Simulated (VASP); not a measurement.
# Ti (P6_3/mmc) in VASP: single point with HSE06

Aim: the single point of Ti with HSE06.

Everything below comes from runs of VASP 6.6.1. Logs are shortened: lines on timing, memory, paths and dates and some standing lists are left out, and cuts for length are marked.

### 1 The cell of the first run

It takes space group P6_3/mmc (No. 194, hexagonal). Conventional cell: a = 2.900 Å, b = 2.900 Å, c = 4.590 Å, α = 90.00°, β = 90.00°, γ = 120.00°. Within 3.7 Å of Ti (site symmetry -6m2) lie 12 Ti at 2.84 to 2.90 Å.

### 2 Single point, HSE06

File POSCAR:

```
Ti
1.0
    2.9002683792      0.0000000000      0.0000000000
   -1.4501341896      2.5117060942      0.0000000000
    0.0000000000      0.0000000000      4.5903350168
Ti
2
Direct
    0.3333333333      0.6666666667      0.2500000000
    0.6666666667      0.3333333333      0.7500000000
```

File INCAR.step1:

```
SYSTEM = Ti
  PREC = Accurate
  ENCUT = 520
  EDIFF = 1E-5
  ISMEAR = 0
  SIGMA = 0.1
  LREAL = .False.
  LASPH = .True.
  NELM = 80
  ALGO = Normal
  ISIF = 2
  LWAVE = .True.
  LCHARG = .False.
  NBANDS = 19
  GGA = PE
  KPAR = 4
```

File INCAR.step2:

```
SYSTEM = Ti
  PREC = Accurate
  ENCUT = 520
  EDIFF = 1E-6
  ISMEAR = 0
  SIGMA = 0.1
  LREAL = .False.
  LASPH = .True.
  NELM = 80
  ALGO = Normal
  ISIF = 2
  LWAVE = .False.
  LCHARG = .False.
  GGA = PE
  LHFCALC = .True.
  HFSCREEN = 0.2079
  PRECFOCK = Normal
  NBANDS = 19
  ISTART = 1
  KPAR = 4
```

File KPOINTS:

```
regular mesh
0
Gamma
  9 9 4
  0 0 0
```

Potentials or basis: VASP PAW PBE potentials, release 64 (Ti_sv).

On the command line:

```
$ cat potpaw_PBE.64/Ti_sv/POTCAR > POTCAR
$ cp INCAR.step1 INCAR
$ mpirun -np 4 vasp_std > vasp.out
$ cp INCAR.step2 INCAR
$ mpirun -np 4 vasp_std > vasp.out
```

OUTCAR:

```text
SYSTEM = Ti
   PREC = Accurate
   ENCUT = 520
   EDIFF = 1E-6
   ISMEAR = 0
   LREAL = .False.
   LASPH = .True.
   NELM = 80
   ISIF = 2
   GGA = PE
   LHFCALC = .True.
   HFSCREEN = 0.2079
   PRECFOCK = Normal
   ISTART = 1

 ion  position               nearest neighbor table
   1  0.333  0.667  0.250-   2 2.84   2 2.84   2 2.84   2 2.84   2 2.84   2 2.84
   2  0.667  0.333  0.750-   1 2.84   1 2.84   1 2.84   1 2.84   1 2.84   1 2.84

  LATTYP: Found a hexagonal cell.
 ALAT       =     2.9002683792
 C/A-ratio  =     1.5827276709

  Lattice vectors:

 A1 = (   2.9002683792,   0.0000000000,   0.0000000000)
 A2 = (  -1.4501341896,   2.5117060942,   0.0000000000)
 A3 = (   0.0000000000,   0.0000000000,   4.5903350168)

Analysis of symmetry for initial positions (statically):
=====================================================================
 Subroutine PRICEL returns:
 Original cell was already a primitive cell.

 Routine SETGRP: Setting up the symmetry group for a
 hexagonal supercell.

 Subroutine GETGRP returns: Found 24 space group operations
 (whereof 12 operations were pure point group operations)
 out of a pool of 24 trial point group operations.

The static configuration has the point symmetry D_3d.
 The point group associated with its full space group is D_6h.

Analysis of symmetry for dynamics (positions and initial velocities):
=====================================================================
 Subroutine PRICEL returns:
 Original cell was already a primitive cell.

 Routine SETGRP: Setting up the symmetry group for a
 hexagonal supercell.

 Subroutine GETGRP returns: Found 24 space group operations
 (whereof 12 operations were pure point group operations)
 out of a pool of 24 trial point group operations.

The dynamic configuration has the point symmetry D_3d.
 The point group associated with its full space group is D_6h.

 Subroutine INISYM returns: Found 24 space group operations
 (whereof 12 operations are pure point group operations),
 and found     1 'primitive' translations

----------------------------------------------------------------------------------------

                                     Primitive cell

  volume of cell :      33.4389
[... 91 lines left out ...]
   EDIFFG = 0.1E-04   stopping-criterion for IOM
   NSW    =      0    number of steps for IOM
   IBRION =     -1    ionic relax: 0-MD 1-quasi-New 2-CG
   NFREE  =      0    steps in history (QN), initial steepest desc. (CG)
   ISIF   =      2    stress and relaxation
   ISYM   =      3    0-nonsym 1-usesym 2-fastsym
   POTIM  = 0.5000    time-step for ionic-motion
   TEBEG  =    0.0;   TEEND  =   0.0 temperature during run
   PSTRESS=    0.0 pullay stress
   NELECT =      24.0000    total number of electrons
   NUPDOWN=      -1.0000    fix difference up-down
   EMIN   =  10.00;   EMAX   =-10.00  energy-range for DOS
   EFERMI =   0.00;   METHOD = LEGACY
   ISMEAR =     0;   SIGMA  =   0.10  broadening in eV -4-tet -1-fermi 0-gaus
   EFERMI_NEDOS =   21; number of points for ismear=-14 and -15
   IALGO  =     38    algorithm
   IMIX   =      1    mixing-type and parameters
     AMIX     =   0.40;   BMIX     =  1.00
     AMIX_MAG =   1.60;   BMIX_MAG =  1.00
  volume/ion in A,a.u.               =      16.72       112.83
  Fermi-wavevector in a.u.,A,eV,Ry     =   1.465755  2.769876 29.231278  2.148438
  Thomas-Fermi vector in A             =   2.581574
   LORBIT       =      0    0 simple, 1 ext, 2 COOP (PROOUT), +10 PAW based schemes
   GGA     = PE    functional components
   LHFCALC =     T    Hartree Fock is set to
   PRECFOCK=normal    Normal, Fast or Accurate (Low or Medium for compatibility)
   ENCUT4O =  -1.0   cutoff for four orbital integrals eV
   NKREDX  =     1    reduce k-point grid by
   NKREDY  =     1    reduce k-point grid by
   NKREDZ  =     1    reduce k-point grid by
   AEXX    =    0.2500 exact exchange contribution
   HFSCREEN=    0.2079 screening length (either q_TF or 0.3 A-1)
   HFSCREENC=   0.2079 screening length for correlation (either q_TF or 0.3 A-1)
   ENCUTFOCK=  -1.0 apply spherical cutoff to Coloumb kernel
   IVDW    =     0    specifies the selected vdW correction
   LEPSILON=     F    determine dielectric tensor
   LRPA    =     F    only Hartree local field effects (RPA)
 non-spin polarized calculation
 Gauss-broadening in eV      SIGMA  =   0.10
  energy-cutoff  :      520.00
  volume of cell :       33.44
 maximum number of plane-waves:       929
 NGX is ok and might be reduce to    24

 number of electron      23.9999999 magnetization

 Free energy of the ion-electron system (eV)
  ---------------------------------------------------
  ext. energy  EPLUGINS =         0.00000000
  ---------------------------------------------------
  free energy    TOTEN  =       -18.94869852 eV

  energy without entropy =      -18.94513284  energy(sigma->0) =      -18.94691568

 E-fermi :   8.8519     XC(G=0):  -9.6061

 val. band max:        8.8381020863   @ k =   0.1111   0.1111   0.2500
 cond. band min:       8.9239373595   @ k =   0.0000   0.0000   0.5000
 fundamental gap:      0.0858352733
 Fermi energy:         8.8519295420

 k-point     1 :       0.0000    0.0000    0.0000
  band No.  band energies     occupation
      1     -52.9643      2.00000
      2     -52.7941      2.00000
      3     -27.9797      2.00000
      4     -27.1912      2.00000
      5     -27.1912      2.00000
      6     -27.1132      2.00000
[... 505 lines left out ...]
      6     -27.4126      2.00000
[... 11 lines left out ...]
     18      12.8206      0.00000
     19      16.3837      0.00000

 [... further k-points ...]

------------------------ aborting loop because EDIFF is reached ----------------------------------------

  FORCE on cell =-STRESS in cart. coord.  units (eV):
  Direction    XX          YY          ZZ          XY          YZ          ZX
  --------------------------------------------------------------------------------------
  -------------------------------------------------------------------------------------
  Total        0.6039133      0.6039133      0.5981205      0.0000000     -0.0000000      0.0000000
  in kB       28.9356869     28.9356869     28.6581301      0.0000000     -0.0000000      0.0000000
  external PRESSURE =      28.8431679 kB  Pullay stress =       0.0000000 kB

 VOLUME and BASIS-vectors are now :
 -----------------------------------------------------------------------------
  energy-cutoff  :      520.00
  volume of cell :       33.44
      direct lattice vectors                 reciprocal lattice vectors
     2.900268379  0.000000000  0.000000000     0.344795677  0.199067877  0.000000000
    -1.450134190  2.511706094  0.000000000     0.000000000  0.398135754  0.000000000
     0.000000000  0.000000000  4.590335017     0.000000000  0.000000000  0.217849023

 POSITION                                       TOTAL-FORCE (eV/Angst)
 -----------------------------------------------------------------------------------
     -0.00000      1.67447      1.14758         0.000000      0.000000     -0.000000
      1.45013      0.83724      3.44275        -0.000000      0.000000      0.000000
 -----------------------------------------------------------------------------------
    total drift:                               -0.000001      0.000000      0.000001

  FREE ENERGIE OF THE ION-ELECTRON SYSTEM (eV)
  ---------------------------------------------------
  free  energy   TOTEN  =       -18.9486985248 eV

  energy  without entropy=      -18.9451328360  energy(sigma->0) =      -18.94691568
```

OUTCAR.step1:

```text
SYSTEM = Ti
   PREC = Accurate
   ENCUT = 520
   EDIFF = 1E-5
   ISMEAR = 0
   LREAL = .False.
   LASPH = .True.
[... 753 lines left out ...]
     -0.00000      1.67447      1.14758        -0.000000      0.000000      0.000000
      1.45013      0.83724      3.44275         0.000000      0.000000      0.000000
 -----------------------------------------------------------------------------------
    total drift:                               -0.000000      0.000000     -0.000000

  FREE ENERGIE OF THE ION-ELECTRON SYSTEM (eV)
  ---------------------------------------------------
  free  energy   TOTEN  =       -15.6704496328 eV

  energy  without entropy=      -15.6627984666  energy(sigma->0) =      -15.66662405
```

OSZICAR.step1:

```text
N       E                     dE             d eps       ncg     rms          rms(c)
DAV:   1     0.264275895094E+03    0.26428E+03   -0.13058E+04  1376   0.159E+03
DAV:   2     0.131495706822E+02   -0.25113E+03   -0.24719E+03  1416   0.441E+02
DAV:   3    -0.162848109289E+02   -0.29434E+02   -0.29070E+02  2487   0.124E+02
DAV:   4    -0.175591311815E+02   -0.12743E+01   -0.12730E+01  1600   0.267E+01
DAV:   5    -0.176158813210E+02   -0.56750E-01   -0.56748E-01  1993   0.411E+00    0.123E+01
DAV:   6    -0.156624668858E+02    0.19534E+01   -0.69111E+00  1573   0.269E+01    0.320E+00
DAV:   7    -0.156475883210E+02    0.14879E-01   -0.70805E-01  2035   0.629E+00    0.211E+00
DAV:   8    -0.156777338487E+02   -0.30146E-01   -0.20605E-01  1483   0.517E+00    0.752E-01
DAV:   9    -0.156699712878E+02    0.77626E-02   -0.41008E-02  1536   0.216E+00    0.732E-02
DAV:  10    -0.156704470994E+02   -0.47581E-03   -0.35282E-03  1937   0.352E-01    0.726E-02
DAV:  11    -0.156704623947E+02   -0.15295E-04   -0.99288E-05  1617   0.725E-02    0.388E-02
DAV:  12    -0.156704497006E+02    0.12694E-04   -0.40164E-05  1381   0.582E-02    0.255E-03
DAV:  13    -0.156704496328E+02    0.67840E-07   -0.99793E-07   708   0.112E-02
   1 F= -.15670450E+02 E0= -.15666624E+02  d E =-.765117E-02
```

Run time: 70 min. Hardware: 4 MPI ranks of AMD EPYC 7R13 (Zen 3), shared host; peak memory 0.25 GiB.

What came out:

```yaml
Free_energy: -18.9487 eV
Pressure: 2.9 GPa
Band_gap_on_the_k_mesh: zero (bands 12 and 13 overlap by 1.79 eV)
```

Caveat: the PAW data sets were made with another functional, which shifts forces and pressure a little.

The gap in the log of VASP goes by the Fermi energy; the results here count the filled bands.